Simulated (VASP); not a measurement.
# Si (P6_3/mmc) in VASP: a series of runs

The runs below take Si through relaxation of cell and atoms, single point, with LDA.

Everything below comes from runs of VASP 6.6.1. Logs are shortened: lines on timing, memory, paths and dates and some standing lists are left out, and cuts for length are marked.

### 1 The cell of the first run

The structure is hexagonal, space group P6_3/mmc (No. 194). The conventional cell has a = 2.397 Å, b = 2.397 Å, c = 4.069 Å, α = 90.00°, β = 90.00°, γ = 120.00°. Within 3.2 Å of Si (site symmetry -6m2) lie 12 Si at 2.40 to 2.46 Å.

This isn't the form of Si at room conditions, which is diamond.

### 2 Relaxation of cell and atoms, LDA, target pressure 80 GPa, at which the enthalpy is minimised

Input file INCAR:

```
SYSTEM = Si
PREC = Accurate
ENCUT = 500
EDIFF = 1E-7
ISMEAR = 0
SIGMA = 0.05
LREAL = .False.
LASPH = .True.
NELM = 120
ALGO = Normal
ISIF = 3
LWAVE = .False.
LCHARG = .False.
IBRION = 2
NSW = 80
EDIFFG = -0.003
PSTRESS = 800.0
GGA_COMPAT = .False.
NELMIN = 4
```

Input file KPOINTS:

```
regular mesh
0
Gamma
  18 18 11
  0 0 0
```

Input file POSCAR:

```
Si
1.0
    2.3965026357      0.0000000000      0.0000000000
   -1.1982513178      2.0754321627      0.0000000000
    0.0000000000      0.0000000000      4.0693597382
Si
2
Direct
    0.3333333333      0.6666666667      0.2500000000
    0.6666666667      0.3333333333      0.7500000000
```

Potentials or basis: VASP PAW LDA potentials, release 64 (Si).

Launch:

```bash
cat potpaw_LDA.64/Si/POTCAR > POTCAR
mpirun -np 1 vasp_std > vasp.out
```

OUTCAR:

```text
SYSTEM = Si
   PREC = Accurate
   ENCUT = 500
   EDIFF = 1E-7
   ISMEAR = 0
   LREAL = .False.
   LASPH = .True.
   NELM = 120
   ISIF = 3
   IBRION = 2
   NSW = 80
   EDIFFG = -0.003
   PSTRESS = 800.0
   NELMIN = 4

 ion  position               nearest neighbor table
   1  0.333  0.667  0.250-   2 2.46   2 2.46   2 2.46   2 2.46   2 2.46   2 2.46
   2  0.667  0.333  0.750-   1 2.46   1 2.46   1 2.46   1 2.46   1 2.46   1 2.46

  LATTYP: Found a hexagonal cell.
 ALAT       =     2.3965026357
 C/A-ratio  =     1.6980410026

  Lattice vectors:

 A1 = (   2.3965026357,   0.0000000000,   0.0000000000)
 A2 = (  -1.1982513178,   2.0754321627,   0.0000000000)
 A3 = (   0.0000000000,   0.0000000000,   4.0693597382)

Analysis of symmetry for initial positions (statically):
=====================================================================
 Subroutine PRICEL returns:
 Original cell was already a primitive cell.

 Routine SETGRP: Setting up the symmetry group for a
 hexagonal supercell.

 Subroutine GETGRP returns: Found 24 space group operations
 (whereof 12 operations were pure point group operations)
 out of a pool of 24 trial point group operations.

The static configuration has the point symmetry D_3d.
 The point group associated with its full space group is D_6h.

Analysis of symmetry for dynamics (positions and initial velocities):
=====================================================================
 Subroutine PRICEL returns:
 Original cell was already a primitive cell.

 Routine SETGRP: Setting up the symmetry group for a
 hexagonal supercell.

 Subroutine GETGRP returns: Found 24 space group operations
 (whereof 12 operations were pure point group operations)
 out of a pool of 24 trial point group operations.

The dynamic configuration has the point symmetry D_3d.
 The point group associated with its full space group is D_6h.

 Subroutine INISYM returns: Found 24 space group operations
 (whereof 12 operations are pure point group operations),
 and found     1 'primitive' translations

----------------------------------------------------------------------------------------

                                     Primitive cell

  volume of cell :      20.2401

  direct lattice vectors                    reciprocal lattice vectors
     2.396502636  0.000000000  0.000000000     0.417274734  0.240913680  0.000000000
    -1.198251318  2.075432163  0.000000000     0.000000000  0.481827360  0.000000000
     0.000000000  0.000000000  4.069359738     0.000000000  0.000000000  0.245738903

  length of vectors
     2.396502636  2.396502636  4.069359738     0.481827360  0.481827360  0.245738903

  position of ions in fractional coordinates (direct lattice)
     0.333333333  0.666666667  0.250000000
     0.666666667  0.333333333  0.750000000

  ion indices of the primitive-cell ions
   primitive index   ion index
                 1           1
                 2           2

----------------------------------------------------------------------------------------

 KPOINTS: regular mesh

Automatic generation of k-mesh.
 Grid dimensions read from file:
 generate k-points for:   18   18   11

 Generating k-lattice:

  Cartesian coordinates                     Fractional coordinates (reciprocal lattice)
     0.023181930  0.013384093  0.000000000     0.055555556 -0.000000000  0.000000000
     0.000000000  0.026768187  0.000000000     0.000000000  0.055555556  0.000000000
     0.000000000  0.000000000  0.022339900     0.000000000  0.000000000  0.090909091

  Length of vectors
     0.026768187  0.026768187  0.022339900

  Shift w.r.t. Gamma in fractional coordinates (k-lattice)
     0.000000000  0.000000000  0.000000000

 Subroutine IBZKPT returns following result:
 ===========================================

 Found    222 irreducible k-points:

 Following reciprocal coordinates:
            Coordinates               Weight
  0.000000  0.000000  0.000000      1.000000
  0.055556  0.000000  0.000000      6.000000
  0.111111  0.000000  0.000000      6.000000
  0.166667  0.000000  0.000000      6.000000
  0.222222  0.000000  0.000000      6.000000
  0.277778  0.000000  0.000000      6.000000
[... 16 lines left out ...]
  0.333333  0.111111  0.000000     12.000000
  0.388889  0.111111  0.000000     12.000000
 [... further k-points ...]
   k-points           NKPTS =    222   k-points in BZ     NKDIM =    222   number of bands    NBANDS=      8
   number of dos      NEDOS =    301   number of ions     NIONS =      2
   total plane-waves  NPLWV =   9720
   dimension x,y,z NGX =    18 NGY =   18 NGZ =   30
   dimension x,y,z NGXF=    36 NGYF=   36 NGZF=   60
   ions per type =               2
   NGX,Y,Z   is equivalent  to a cutoff of  12.49, 12.49, 12.26 a.u.
   NGXF,Y,Z  is equivalent  to a cutoff of  24.97, 24.97, 24.51 a.u.
 SYSTEM =  Si
   PREC   = accura    normal or accurate (medium, high low for compatibility)
   ISTART =      0    job   : 0-new  1-cont  2-samecut
   ICHARG =      2    charge: 1-file 2-atom 10-const
   ISPIN  =      1    spin polarized calculation?
   LNONCOLLINEAR =      F non collinear calculations
   LSORBIT =      F    spin-orbit coupling
   LASPH  =      T    aspherical Exc in radial PAW
   ENCUT  =  500.0 eV  36.75 Ry    6.06 a.u.   4.37  4.37  7.42*2*pi/ulx,y,z
   NELM   =    120;   NELMIN=  4; NELMDL= -5     # of ELM steps
   EDIFF  = 0.1E-06   stopping-criterion for ELM
   LREAL  =      F    real-space projection
   EDIFFG = -.3E-02   stopping-criterion for IOM
   NSW    =     80    number of steps for IOM
   IBRION =      2    ionic relax: 0-MD 1-quasi-New 2-CG
   NFREE  =      1    steps in history (QN), initial steepest desc. (CG)
   ISIF   =      3    stress and relaxation
   ISYM   =      2    0-nonsym 1-usesym 2-fastsym
   POTIM  = 0.5000    time-step for ionic-motion
   TEBEG  =    0.0;   TEEND  =   0.0 temperature during run
   PSTRESS=  800.0 pullay stress
   NELECT =       8.0000    total number of electrons
   NUPDOWN=      -1.0000    fix difference up-down
   EMIN   =  10.00;   EMAX   =-10.00  energy-range for DOS
   EFERMI =   0.00;   METHOD = LEGACY
   ISMEAR =     0;   SIGMA  =   0.05  broadening in eV -4-tet -1-fermi 0-gaus
   EFERMI_NEDOS =   21; number of points for ismear=-14 and -15
   IALGO  =     38    algorithm
   IMIX   =      4    mixing-type and parameters
     AMIX     =   0.40;   BMIX     =  1.00
     AMIX_MAG =   1.60;   BMIX_MAG =  1.00
  volume/ion in A,a.u.               =      10.12        68.29
  Fermi-wavevector in a.u.,A,eV,Ry     =   1.201436  2.270385 19.639309  1.443449
  Thomas-Fermi vector in A             =   2.337245
   LORBIT       =      0    0 simple, 1 ext, 2 COOP (PROOUT), +10 PAW based schemes
   GGA     = CA    functional components
   LHFCALC =     F    Hartree Fock is set to
   AEXX    =    0.0000 exact exchange contribution
   IVDW    =     0    specifies the selected vdW correction
   LEPSILON=     F    determine dielectric tensor
   LRPA    =     F    only Hartree local field effects (RPA)
 conjugate gradient relaxation of ions
 non-spin polarized calculation
 Gauss-broadening in eV      SIGMA  =   0.05
  energy-cutoff  :      500.00
  volume of cell :       20.24
 maximum number of plane-waves:       543
 NGX is ok and might be reduce to    18

--------------------------------------- Ionic step        1  -------------------------------------------

 number of electron       8.0000000 magnetization

 Free energy of the ion-electron system (eV)
  ---------------------------------------------------
  ext. energy  EPLUGINS =         0.00000000
  ---------------------------------------------------
  free energy    TOTEN  =       -10.04592485 eV

  energy without entropy =      -10.04530676  energy(sigma->0) =      -10.04561580

------------------------ aborting loop because EDIFF is reached ----------------------------------------

  FORCE on cell =-STRESS in cart. coord.  units (eV):
  Direction    XX          YY          ZZ          XY          YZ          ZX
  --------------------------------------------------------------------------------------
  -------------------------------------------------------------------------------------
  Total        7.6004720      7.6004720      7.6120665      0.0000000      0.0000000     -0.0000000
  in kB      601.6426411    601.6426411    602.5604436      0.0000000      0.0000000     -0.0000000
  external PRESSURE =    -198.0514247 kB  Pullay stress =     800.0000000 kB

 VOLUME and BASIS-vectors are now :
 -----------------------------------------------------------------------------
  energy-cutoff  :      500.00
  volume of cell :       20.24
      direct lattice vectors                 reciprocal lattice vectors
     2.396502636  0.000000000  0.000000000     0.417274734  0.240913680  0.000000000
    -1.198251318  2.075432163  0.000000000     0.000000000  0.481827360  0.000000000
     0.000000000  0.000000000  4.069359738     0.000000000  0.000000000  0.245738903
[... 274 lines left out ...]
  FREE ENERGIE OF THE ION-ELECTRON SYSTEM (eV)
  ---------------------------------------------------
  free  energy   TOTEN  =        -9.5803652414 eV

  energy  without entropy=       -9.5797943775  energy(sigma->0) =       -9.58007981

  enthalpy is  TOTEN    =        -0.0075918216 eV   P V=        9.5727734198

--------------------------------------- Ionic step        9  -------------------------------------------

 number of electron       8.0000000 magnetization

 Free energy of the ion-electron system (eV)
  ---------------------------------------------------
  ext. energy  EPLUGINS =         0.00000000
  ---------------------------------------------------
  free energy    TOTEN  =        -9.58535355 eV

  energy without entropy =       -9.58477639  energy(sigma->0) =       -9.58506497

 E-fermi :  16.5207     XC(G=0): -13.0009

 val. band max:       16.5179950547   @ k =   0.3889   0.2222   0.3636
 cond. band min:      16.5373491732   @ k =   0.2778   0.0000   0.4545
 fundamental gap:      0.0193541185
 Fermi energy:        16.5207287064

 k-point     1 :       0.0000    0.0000    0.0000
  band No.  band energies     occupation
      1      -2.1556      2.00000
      2       6.4413      2.00000
      3       6.9049      2.00000
      4      28.7681      0.00000
      5      28.8794      0.00000
      6      28.8794      0.00000
      7      28.9005      0.00000
      8      28.9005      0.00000

 k-point     2 :       0.0556    0.0000    0.0000
  band No.  band energies     occupation
      1      -2.0485      2.00000
      2       6.5404      2.00000
      3       7.0069      2.00000
      4      26.4334      0.00000
      5      27.4220      0.00000
      6      28.5027      0.00000
      7      30.0036      0.00000
      8      30.4902      0.00000
[... 221 lines left out ...]
 k-point    23 :       0.3333    0.1111    0.0000
  band No.  band energies     occupation
      1       3.3079      2.00000
      2      10.1156      2.00000
      3      11.5945      2.00000
      4      12.7655      2.00000
      5      17.3858      0.00000
      6      18.8434      0.00000
      7      20.5221      0.00000
      8      26.1226      0.00000

 k-point    24 :       0.3889    0.1111    0.0000
  band No.  band energies     occupation
      1       4.8406      2.00000
      2       8.3829      2.00000
      3      13.0534      2.00000
      4      13.7367      2.00000
      5      16.3633      1.99999
      6      16.7990      0.00000
      7      19.4632      0.00000
      8      25.8065      0.00000

 [... further k-points ...]

------------------------ aborting loop because EDIFF is reached ----------------------------------------

  FORCE on cell =-STRESS in cart. coord.  units (eV):
  Direction    XX          YY          ZZ          XY          YZ          ZX
  --------------------------------------------------------------------------------------
  -------------------------------------------------------------------------------------
  Total        9.5769035      9.5769035      9.5782022      0.0000000      0.0000000      0.0000000
  in kB      799.9291885    799.9291884    800.0376621      0.0000000      0.0000000      0.0000000
  external PRESSURE =      -0.0346537 kB  Pullay stress =     800.0000000 kB

 VOLUME and BASIS-vectors are now :
 -----------------------------------------------------------------------------
  energy-cutoff  :      500.00
  volume of cell :       19.18
      direct lattice vectors                 reciprocal lattice vectors
     2.355259660  0.000000000 -0.000000000     0.424581636  0.245132322 -0.000000000
    -1.177629830  2.039714698  0.000000000    -0.000000000  0.490264644 -0.000000000
    -0.000000000  0.000000000  3.992785053     0.000000000 -0.000000000  0.250451749

 POSITION                                       TOTAL-FORCE (eV/Angst)
 -----------------------------------------------------------------------------------
     -0.00000      1.35981      0.99820         0.000000     -0.000000      0.000000
      1.17763      0.67990      2.99459        -0.000000      0.000000      0.000000
 -----------------------------------------------------------------------------------
    total drift:                                0.000000      0.000000     -0.000000

  FREE ENERGIE OF THE ION-ELECTRON SYSTEM (eV)
  ---------------------------------------------------
  free  energy   TOTEN  =        -9.5853535517 eV

  energy  without entropy=       -9.5847763943  energy(sigma->0) =       -9.58506497

  enthalpy is  TOTEN    =        -0.0076022762 eV   P V=        9.5777512754

 reached required accuracy - stopping structural energy minimisation
```

Run time: 77 s. Hardware: 1 thread of Intel Xeon (Emerald Rapids), shared host; peak memory 0.14 GiB.

What came out:

```yaml
Free_energy: -9.5854 eV
Relaxed_volume: 9.59 Å³/atom
Relaxed_cell: a = 2.355 Å, b = 2.355 Å, c = 3.993 Å, α = 90.00°, β = 90.00°, γ = 120.00°
Space_group_after_relaxing_to_0.1_Å: P6_3/mmc (No. 194)
Energy_change_on_relaxing_the_run_minimises_the_enthalpy: +230.3 meV/atom
Ionic_steps: 9
Pressure_after_relaxing: 80.0 GPa
Band_gap_on_the_k_mesh: zero (bands 4 and 5 overlap by 15.91 eV)
```

The path:
```
step  energy change (eV)  largest force (eV/Å)  pressure (GPa)  volume (Å³)
   1              0.0000                0.0000           60.19        20.24
   2              2.1103                0.0000          147.47        16.79
   3              0.4337                0.0000           78.89        19.24
   4              0.4571                0.0000           79.87        19.19
   5              0.4674                0.0000           80.31        19.17
   6              0.4456                0.0000           79.35        19.21
   7              0.4566                0.0000           79.83        19.19
   8              0.4656                0.0000           80.20        19.17
   9              0.4606                0.0000           80.00        19.18
```

Final structure:
```xyz
2
Lattice="2.3553 0.0000 0.0000 -1.1776 2.0397 0.0000 0.0000 0.0000 3.9928" Properties=species:S:1:pos:R:3 pbc="T T T"
Si    0.0000    1.3598    0.9982
Si    1.1776    0.6799    2.9946
```

Caveat: the cell is relaxed towards a set pressure, so the run minimises the enthalpy, not the energy.

### 3 Single point, LDA

This run uses another cell than the first one, of 9.59 Å³/atom.

Input file INCAR:

```
SYSTEM = Si
PREC = Accurate
ENCUT = 500
EDIFF = 1E-6
ISMEAR = 0
SIGMA = 0.05
LREAL = .False.
LASPH = .True.
NELM = 120
ALGO = Normal
ISIF = 2
LWAVE = .False.
LCHARG = .False.
NBANDS = 11
GGA_COMPAT = .False.
```

KPOINTS is that of step 2.

Input file POSCAR:

```
Si
1.0
    2.3549304500      0.0000000000      0.0000000000
   -1.1774652250      2.0394295938      0.0000000000
    0.0000000000      0.0000000000      3.9917715649
Si
2
Direct
    0.3333333333      0.6666666667      0.2500000000
    0.6666666667      0.3333333333      0.7500000000
```

Potentials or basis: VASP PAW LDA potentials, release 64 (Si).

Launch:

```bash
cat potpaw_LDA.64/Si/POTCAR > POTCAR
mpirun -np 1 vasp_std > vasp.out
```

Run time: 26 s. Hardware: 1 thread of Intel Xeon (Emerald Rapids), shared host; peak memory 0.14 GiB.

Results (log left out):

```
Free energy            : -9.5800 eV
Pressure               : 80.2 GPa
Band gap on the k mesh : zero (bands 4 and 5 overlap by 15.92 eV)
```

Stress tensor (GPa, compression positive):
```
80.18  0.00  0.00
 0.00 80.18  0.00
 0.00  0.00 80.26
```

Levels at points of the mesh, in eV from the Fermi level:
| k point | band 1 | band 2 | band 3 | band 4 | band 5 | band 6 | band 7 | band 8 |
| --- | --- | --- | --- | --- | --- | --- | --- | --- |
| (0.00, 0.00, 0.00) | -18.68 | -10.08 | -9.62 | 12.25 | 12.36 | 12.36 | 12.38 | 12.38 |
| (0.50, 0.00, 0.00) | -10.31 | -10.25 | -2.52 | -1.89 | -1.46 | -0.80 | 5.36 | 8.05 |

Caveat: the cell stands under pressure.
